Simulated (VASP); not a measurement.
# SiC3 (I4/mmm) in VASP: notebook

SiC3 is run at these levels: PBE; tasks: single point, relaxation of cell and atoms.

All numbers are computed with VASP 6.6.1; they aren't measurements. Logs are shortened: lines on timing, memory, paths and dates and some standing lists are left out, and cuts for length are marked.

### Step 1. The cell of the first run

Symmetry: I4/mmm, No. 139, tetragonal system. The conventional cell has a = 2.549 Å, b = 2.549 Å, c = 13.811 Å, α = 90.00°, β = 90.00°, γ = 90.00°. Si (site symmetry 4/mmm) has 4 C at 1.80 Å within 2.4 Å. C (site symmetry 4/mmm) has 4 Si at 1.80 Å within 2.4 Å. Within 2.4 Å of C (site symmetry -4m2) lie 4 C at 1.80 Å.

### Step 2. Single point, PBE

Input file INCAR:

```
SYSTEM = SiC3
PREC = Accurate
ENCUT = 520
EDIFF = 1E-6
ISMEAR = 0
SIGMA = 0.1
LREAL = .False.
LASPH = .True.
NELM = 100
ALGO = Normal
ISIF = 2
LWAVE = .False.
LCHARG = .False.
GGA = PE
NBANDS = 16
```

Input file KPOINTS:

```
Automatic mesh
0
Gamma
  8 8 8
  0 0 0
```

Input file POSCAR:

```
SiC3
1.0
   -1.2743335505      1.2743335505      6.9053410564
    1.2743335505     -1.2743335505      6.9053410564
    1.2743335505      1.2743335505     -6.9053410564
Si C
1 3
Direct
    0.0000000000      0.0000000000      0.0000000000
    0.5000000000      0.5000000000      0.0000000000
    0.2500000000      0.7500000000      0.5000000000
    0.7500000000      0.2500000000      0.5000000000
```

Potentials or basis: VASP PAW PBE potentials, release 64 (Si, C).

Started as:

```bash
cat potpaw_PBE.64/Si/POTCAR potpaw_PBE.64/C/POTCAR > POTCAR
mpirun -np 1 vasp_std > vasp.out
```

OUTCAR:

```text
SYSTEM = SiC3
   PREC = Accurate
   ENCUT = 520
   EDIFF = 1E-6
   ISMEAR = 0
   LREAL = .False.
   LASPH = .True.
   NELM = 100
   ISIF = 2
   GGA = PE

 ion  position               nearest neighbor table
   1  0.000  0.000  0.000-   2 1.80   2 1.80   2 1.80   2 1.80
   2  0.500  0.500  0.000-   1 1.80   1 1.80   1 1.80   1 1.80
   3  0.250  0.750  0.500-   4 1.80   4 1.80   4 1.80   4 1.80
   4  0.750  0.250  0.500-   3 1.80   3 1.80   3 1.80   3 1.80

  LATTYP: Found a body centered tetragonal cell.
 ALAT       =     2.5486671010
 C/A-ratio  =     5.4187861990

  Lattice vectors:

 A1 = (  -1.2743335505,   1.2743335505,   6.9053410564)
 A2 = (   1.2743335505,  -1.2743335505,   6.9053410564)
 A3 = (   1.2743335505,   1.2743335505,  -6.9053410564)

Analysis of symmetry for initial positions (statically):
=====================================================================
 Subroutine PRICEL returns:
 Original cell was already a primitive cell.

 Routine SETGRP: Setting up the symmetry group for a
 body centered tetragonal supercell.

 Subroutine GETGRP returns: Found 16 space group operations
 (whereof 16 operations were pure point group operations)
 out of a pool of 16 trial point group operations.

The static configuration has the point symmetry D_4h.

Analysis of symmetry for dynamics (positions and initial velocities):
=====================================================================
 Subroutine PRICEL returns:
 Original cell was already a primitive cell.

 Routine SETGRP: Setting up the symmetry group for a
 body centered tetragonal supercell.

 Subroutine GETGRP returns: Found 16 space group operations
 (whereof 16 operations were pure point group operations)
 out of a pool of 16 trial point group operations.

The dynamic configuration has the point symmetry D_4h.

 Subroutine INISYM returns: Found 16 space group operations
 (whereof 16 operations are pure point group operations),
 and found     1 'primitive' translations

----------------------------------------------------------------------------------------

                                     Primitive cell

  volume of cell :      44.8551

  direct lattice vectors                    reciprocal lattice vectors
    -1.274333550  1.274333550  6.905341056     0.000000000  0.392361952  0.072407720
     1.274333550 -1.274333550  6.905341056     0.392361952  0.000000000  0.072407720
     1.274333550  1.274333550 -6.905341056     0.392361952  0.392361952  0.000000000

  length of vectors
     7.136636960  7.136636960  7.136636960     0.398987192  0.398987192  0.554883595

  position of ions in fractional coordinates (direct lattice)
     0.000000000  0.000000000  0.000000000
     0.500000000  0.500000000  0.000000000
     0.250000000  0.750000000  0.500000000
     0.750000000  0.250000000  0.500000000

  ion indices of the primitive-cell ions
   primitive index   ion index
                 1           1
                 2           2
                 3           3
                 4           4

----------------------------------------------------------------------------------------

 KPOINTS: Automatic mesh

Automatic generation of k-mesh.
 Grid dimensions read from file:
 generate k-points for:    8    8    8

 Generating k-lattice:

  Cartesian coordinates                     Fractional coordinates (reciprocal lattice)
     0.000000000  0.049045244  0.009050965     0.125000000 -0.000000000  0.000000000
     0.049045244  0.000000000  0.009050965    -0.000000000  0.125000000  0.000000000
     0.049045244  0.049045244  0.000000000     0.000000000  0.000000000  0.125000000

  Length of vectors
     0.049873399  0.049873399  0.069360449

  Shift w.r.t. Gamma in fractional coordinates (k-lattice)
     0.000000000  0.000000000  0.000000000

 Subroutine IBZKPT returns following result:
 ===========================================

 Found     59 irreducible k-points:

 Following reciprocal coordinates:
            Coordinates               Weight
  0.000000  0.000000  0.000000      1.000000
  0.125000  0.000000  0.000000      8.000000
  0.250000  0.000000  0.000000      8.000000
  0.375000  0.000000 -0.000000      8.000000
  0.500000  0.000000  0.000000      4.000000
  0.125000  0.125000  0.000000      8.000000
[... 16 lines left out ...]
  0.250000  0.125000  0.125000     16.000000
  0.375000  0.125000  0.125000      8.000000
 [... further k-points ...]
   k-points           NKPTS =     59   k-points in BZ     NKDIM =     59   number of bands    NBANDS=     16
   number of dos      NEDOS =    301   number of ions     NIONS =      4
   total plane-waves  NPLWV = 157464
   dimension x,y,z NGX =    54 NGY =   54 NGZ =   54
   dimension x,y,z NGXF=   108 NGYF=  108 NGZF=  108
   ions per type =               1   3
   NGX,Y,Z   is equivalent  to a cutoff of  12.58, 12.58, 12.58 a.u.
   NGXF,Y,Z  is equivalent  to a cutoff of  25.16, 25.16, 25.16 a.u.
 SYSTEM =  SiC3
   PREC   = accura    normal or accurate (medium, high low for compatibility)
   ISTART =      0    job   : 0-new  1-cont  2-samecut
   ICHARG =      2    charge: 1-file 2-atom 10-const
   ISPIN  =      1    spin polarized calculation?
   LNONCOLLINEAR =      F non collinear calculations
   LSORBIT =      F    spin-orbit coupling
   LASPH  =      T    aspherical Exc in radial PAW
   ENCUT  =  520.0 eV  38.22 Ry    6.18 a.u.  13.27 13.27 13.27*2*pi/ulx,y,z
   NELM   =    100;   NELMIN=  2; NELMDL= -5     # of ELM steps
   EDIFF  = 0.1E-05   stopping-criterion for ELM
   LREAL  =      F    real-space projection
   EDIFFG = 0.1E-04   stopping-criterion for IOM
   NSW    =      0    number of steps for IOM
   IBRION =     -1    ionic relax: 0-MD 1-quasi-New 2-CG
   NFREE  =      0    steps in history (QN), initial steepest desc. (CG)
   ISIF   =      2    stress and relaxation
   ISYM   =      2    0-nonsym 1-usesym 2-fastsym
   POTIM  = 0.5000    time-step for ionic-motion
   TEBEG  =    0.0;   TEEND  =   0.0 temperature during run
   PSTRESS=    0.0 pullay stress
   NELECT =      16.0000    total number of electrons
   NUPDOWN=      -1.0000    fix difference up-down
   EMIN   =  10.00;   EMAX   =-10.00  energy-range for DOS
   EFERMI =   0.00;   METHOD = LEGACY
   ISMEAR =     0;   SIGMA  =   0.10  broadening in eV -4-tet -1-fermi 0-gaus
   EFERMI_NEDOS =   21; number of points for ismear=-14 and -15
   IALGO  =     38    algorithm
   IMIX   =      4    mixing-type and parameters
     AMIX     =   0.40;   BMIX     =  1.00
     AMIX_MAG =   1.60;   BMIX_MAG =  1.00
  volume/ion in A,a.u.               =      11.21        75.67
  Fermi-wavevector in a.u.,A,eV,Ry     =   1.161032  2.194033 18.340605  1.347996
  Thomas-Fermi vector in A             =   2.297609
   LORBIT       =      0    0 simple, 1 ext, 2 COOP (PROOUT), +10 PAW based schemes
   GGA     = PE    functional components
   LHFCALC =     F    Hartree Fock is set to
   AEXX    =    0.0000 exact exchange contribution
   IVDW    =     0    specifies the selected vdW correction
   LEPSILON=     F    determine dielectric tensor
   LRPA    =     F    only Hartree local field effects (RPA)
 non-spin polarized calculation
 Gauss-broadening in eV      SIGMA  =   0.10
  energy-cutoff  :      520.00
  volume of cell :       44.86
 maximum number of plane-waves:      1226
 NGX is ok and might be reduce to    54

 number of electron      16.0000000 magnetization

 Free energy of the ion-electron system (eV)
  ---------------------------------------------------
  ext. energy  EPLUGINS =         0.00000000
  ---------------------------------------------------
  free energy    TOTEN  =       -24.32217337 eV

  energy without entropy =      -24.30791936  energy(sigma->0) =      -24.31504636

 E-fermi :   5.0735     XC(G=0): -10.2594

 val. band max:        5.0729501368   @ k =  -0.3750   0.2500   0.0000
 cond. band min:       5.0756009204   @ k =   0.2500   0.1250   0.1250
 fundamental gap:      0.0026507836
 Fermi energy:         5.0735194458

 k-point     1 :       0.0000    0.0000    0.0000
  band No.  band energies     occupation
      1     -11.6937      2.00000
      2     -11.2841      2.00000
      3      -1.6829      2.00000
      4       0.9462      2.00000
      5       2.5730      2.00000
      6       2.5730      2.00000
[... 8 lines left out ...]
     15      16.3890      0.00000
     16      16.3890      0.00000

 k-point     2 :       0.1250    0.0000    0.0000
  band No.  band energies     occupation
      1     -11.3921      2.00000
      2     -11.0004      2.00000
      3      -1.3416      2.00000
      4       1.0259      2.00000
      5       1.2051      2.00000
      6       2.1401      2.00000
[... 8 lines left out ...]
     15      15.2774      0.00000
     16      16.0569      0.00000

 k-point     3 :       0.2500    0.0000    0.0000
  band No.  band energies     occupation
      1     -10.4976      2.00000
      2     -10.1532      2.00000
      3      -1.7763      2.00000
      4      -0.9591      2.00000
      5      -0.3281      2.00000
      6       1.9750      2.00000
[... 8 lines left out ...]
     15      15.0819      0.00000
     16      16.8878      0.00000

 k-point     4 :       0.3750    0.0000   -0.0000
  band No.  band energies     occupation
      1      -9.0506      2.00000
      2      -8.7688      2.00000
      3      -4.5579      2.00000
      4      -3.8819      2.00000
      5       1.2991      2.00000
      6       3.1924      2.00000
[... 8 lines left out ...]
     15      15.5705      0.00000
     16      16.0130      0.00000

 k-point     5 :       0.5000    0.0000    0.0000
  band No.  band energies     occupation
      1      -7.6148      2.00000
      2      -6.9723      2.00000
      3      -6.9443      2.00000
      4      -5.7256      2.00000
      5       2.9132      2.00000
      6       4.0568      2.00000
[... 8 lines left out ...]
     15      15.2021      0.00000
     16      15.5130      0.00000

 k-point     6 :       0.1250    0.1250    0.0000
  band No.  band energies     occupation
      1     -11.0858      2.00000
      2     -10.7245      2.00000
      3      -0.9658      2.00000
      4       1.2556      2.00000
      5       1.3871      2.00000
      6       1.4068      2.00000
[... 8 lines left out ...]
     15      15.1609      0.00000
     16      16.7382      0.00000
[... 267 lines left out ...]
 k-point    21 :       0.5000    0.5000    0.0000
  band No.  band energies     occupation
      1      -3.7638      2.00000
      2      -3.0006      2.00000
      3      -2.9838      2.00000
      4      -2.8359      2.00000
      5      -2.8299      2.00000
      6      -2.2040      2.00000
[... 8 lines left out ...]
     15      16.2383      0.00000
     16      17.3548      0.00000

 k-point    22 :       0.1250    0.1250    0.1250
  band No.  band energies     occupation
      1      -9.3375      2.00000
      2      -9.0178      2.00000
      3      -0.7045      2.00000
      4      -0.6848      2.00000
      5      -0.5544      2.00000
      6       0.7082      2.00000
[... 8 lines left out ...]
     15      15.0673      0.00000
     16      17.6511      0.00000

 k-point    23 :       0.2500    0.1250    0.1250
  band No.  band energies     occupation
      1      -7.9182      2.00000
      2      -7.6533      2.00000
      3      -3.4396      2.00000
      4      -2.9294      2.00000
      5       0.7655      2.00000
      6       1.0815      2.00000
[... 8 lines left out ...]
     15      15.4537      0.00000
     16      17.5888      0.00000

 k-point    24 :       0.3750    0.1250    0.1250
  band No.  band energies     occupation
      1      -6.5531      2.00000
      2      -5.8509      2.00000
      3      -5.8273      2.00000
      4      -4.6497      2.00000
      5       1.5427      2.00000
      6       2.6917      2.00000
[... 8 lines left out ...]
     15      16.3234      0.00000
     16      16.8077      0.00000

 [... further k-points ...]

------------------------ aborting loop because EDIFF is reached ----------------------------------------

  FORCE on cell =-STRESS in cart. coord.  units (eV):
  Direction    XX          YY          ZZ          XY          YZ          ZX
  --------------------------------------------------------------------------------------
  -------------------------------------------------------------------------------------
  Total       -0.0173822     -0.0173822      0.0435894      0.0000000      0.0000000     -0.0000000
  in kB       -0.6208736     -0.6208736      1.5569708      0.0000000      0.0000000     -0.0000000
  external PRESSURE =       0.1050745 kB  Pullay stress =       0.0000000 kB

 VOLUME and BASIS-vectors are now :
 -----------------------------------------------------------------------------
  energy-cutoff  :      520.00
  volume of cell :       44.86
      direct lattice vectors                 reciprocal lattice vectors
    -1.274333550  1.274333550  6.905341056     0.000000000  0.392361952  0.072407720
     1.274333550 -1.274333550  6.905341056     0.392361952  0.000000000  0.072407720
     1.274333550  1.274333550 -6.905341056     0.392361952  0.392361952  0.000000000

 POSITION                                       TOTAL-FORCE (eV/Angst)
 -----------------------------------------------------------------------------------
      0.00000      0.00000      0.00000         0.000000     -0.000000      0.000000
      0.00000      0.00000      6.90534         0.000000     -0.000000      0.000000
      1.27433     -0.00000      3.45267         0.000000      0.000000     -0.000000
     -0.00000      1.27433      3.45267        -0.000000     -0.000000     -0.000000
 -----------------------------------------------------------------------------------
    total drift:                                0.000000      0.000000     -0.000000

  FREE ENERGIE OF THE ION-ELECTRON SYSTEM (eV)
  ---------------------------------------------------
  free  energy   TOTEN  =       -24.3221733740 eV

  energy  without entropy=      -24.3079193556  energy(sigma->0) =      -24.31504636
```

It took 7.3 min on 1 thread of Intel Xeon Platinum 8488C (Sapphire Rapids), shared host; peak memory 0.36 GiB.

Results:

```
Free energy            : -24.3222 eV
Pressure               : 0.0 GPa
Band gap on the k mesh : zero (bands 8 and 9 overlap by 0.76 eV)
```

Stress tensor (GPa, compression positive):
```
-0.06  0.00  0.00
 0.00 -0.06  0.00
 0.00  0.00  0.16
```

Caveat: semilocal functionals underestimate gaps, and a narrow one can read as zero.

### Step 3. Relaxation of cell and atoms, PBE

This run uses another cell than the first one, of 9.44 Å³/atom.

Input file INCAR:

```
ALGO = Normal
EDIFF = 1E-6
EDIFFG = -0.04
ENCUT = 600
GGA = PE
IBRION = 2
ISIF = 3
ISMEAR = 0
LASPH = True
LCHARG = False
LREAL = False
LWAVE = False
NELM = 80
NSW = 90
PREC = Accurate
SIGMA = 0.1
```

Input file KPOINTS:

```
k-points
0
Gamma
  8 8 8
```

Input file POSCAR:

```
SiC3
1.0
   -1.6167369468      1.6167369468      3.6114124006
    1.6167369468     -1.6167369468      3.6114124006
    1.6167369468      1.6167369468     -3.6114124006
Si C
1 3
Direct
    0.0000000000      0.0000000000      0.0000000000
    0.5000000000      0.5000000000      0.0000000000
    0.2500000000      0.7500000000      0.5000000000
    0.7500000000      0.2500000000      0.5000000000
```

Potentials or basis: VASP PAW PBE potentials, release 64 (Si, C).

Started as:

```bash
cat potpaw_PBE.64/Si/POTCAR potpaw_PBE.64/C/POTCAR > POTCAR
mpirun -np 1 vasp_std > vasp.out
```

It took 16 min on 1 thread of Intel Xeon Platinum 8488C (Sapphire Rapids), shared host; peak memory 0.23 GiB.

The run converged. Its results:

```yaml
Free_energy: -23.8757 eV
Relaxed_volume: 9.26 Å³/atom
Relaxed_cell: a = 5.945 Å, b = 5.945 Å, c = 5.945 Å, α = 155.16°, β = 155.16°, γ = 35.41°
Space_group_after_relaxing_to_0.1_Å: I4/mmm (No. 139)
Energy_gained_by_relaxing: 864.9 meV/atom
Ionic_steps: 32
Pressure_after_relaxing: 0.0 GPa
Band_gap_on_the_k_mesh: zero (bands 8 and 9 overlap by 1.21 eV)
```

The path:
| step | energy change (eV) | largest force (eV/Å) | pressure (GPa) | volume (Å³) |
| --- | --- | --- | --- | --- |
| 1 | 0.0000 | 0.0000 | -18.55 | 37.76 |
| 2 | -0.5254 | 0.0000 | -0.74 | 32.08 |
| 3 | -0.5584 | 0.0000 | 6.53 | 30.75 |
| 4 | -1.1254 | 0.0000 | 16.93 | 28.94 |
| 5 | -0.2612 | 0.0000 | 135.88 | 23.10 |
| 6 | -1.4481 | 0.0000 | 29.61 | 27.52 |
| 7 | -1.4252 | 0.0000 | 79.66 | 24.73 |
| 8 | -1.6050 | 0.0000 | 46.84 | 26.28 |
| 9 | -1.5987 | 0.0000 | 59.83 | 25.51 |
| 10 | -1.7225 | 0.0000 | 64.04 | 25.46 |
| 11 | -1.7909 | 0.0000 | 70.52 | 25.39 |
| 12 | -2.0034 | 0.0000 | 62.51 | 25.88 |
| 13 | -2.5164 | 0.0000 | 41.48 | 27.38 |
| 14 | -3.0670 | 0.0000 | 9.97 | 30.55 |
| 15 | -2.8852 | 0.0000 | -20.36 | 37.52 |
| 16 | -3.1461 | 0.0000 | -7.06 | 33.40 |
| 17 | -3.1524 | 0.0000 | -4.66 | 32.88 |
| 18 | -3.1814 | 0.0000 | -4.03 | 32.93 |
| 19 | -3.2488 | 0.0000 | -1.48 | 33.04 |
| 20 | -3.3095 | 0.0000 | 6.20 | 33.20 |
| 21 | -3.1825 | 0.0000 | 25.24 | 33.25 |
| 22 | -3.3238 | 0.0000 | 12.07 | 33.26 |
| 23 | -3.3554 | 0.0000 | 10.97 | 33.75 |
| 24 | -3.4221 | 0.0000 | 7.84 | 35.21 |
| 25 | -3.3919 | 0.0000 | 1.38 | 38.12 |
| 26 | -3.4425 | 0.0000 | 5.60 | 36.14 |
| 27 | -3.4435 | 0.0000 | 4.72 | 36.49 |
| 28 | -3.4569 | 0.0000 | 2.15 | 36.69 |
| 29 | -3.4588 | 0.0000 | 0.78 | 36.80 |
| 30 | -3.4589 | 0.0000 | 0.66 | 36.81 |
| 31 | -3.4591 | 0.0000 | 0.50 | 36.86 |
| 32 | -3.4595 | 0.0000 | 0.03 | 37.02 |

Final structure:
```
CELL_PARAMETERS angstrom
-1.27837 1.27837 5.66326
1.27837 -1.27837 5.66326
1.27837 1.27837 -5.66326
ATOMIC_POSITIONS crystal
Si 0.00000 0.00000 0.00000
C 0.50000 0.50000 0.00000
C 0.25000 0.75000 0.50000
C 0.75000 0.25000 0.50000
```

Levels at points of the mesh, in eV from the Fermi level:
```tsv
k point	band 4	band 5	band 6	band 7	band 8	band 9	band 10	band 11	band 12
(0.00, 0.00, 0.00)	-2.56	-2.56	-2.08	-1.13	-1.13	2.32	4.36	5.35	6.97
(0.50, 0.00, 0.00)	-10.63	-2.70	-1.80	0.26	0.42	2.29	2.30	2.53	7.06
(0.50, 0.50, 0.00)	-7.98	-7.88	-7.47	-7.10	-1.40	0.57	1.00	1.10	4.49
(0.50, 0.50, 0.50)	-5.45	-2.59	-2.59	-1.08	-1.08	2.27	5.90	6.35	6.47
```

Caveat: a cell axis changed by over 15 % at a fixed basis, so the end point is rough.

(Continued in part 2 of 2.)

The gap in the log of VASP goes by the Fermi energy; the results here count the filled bands.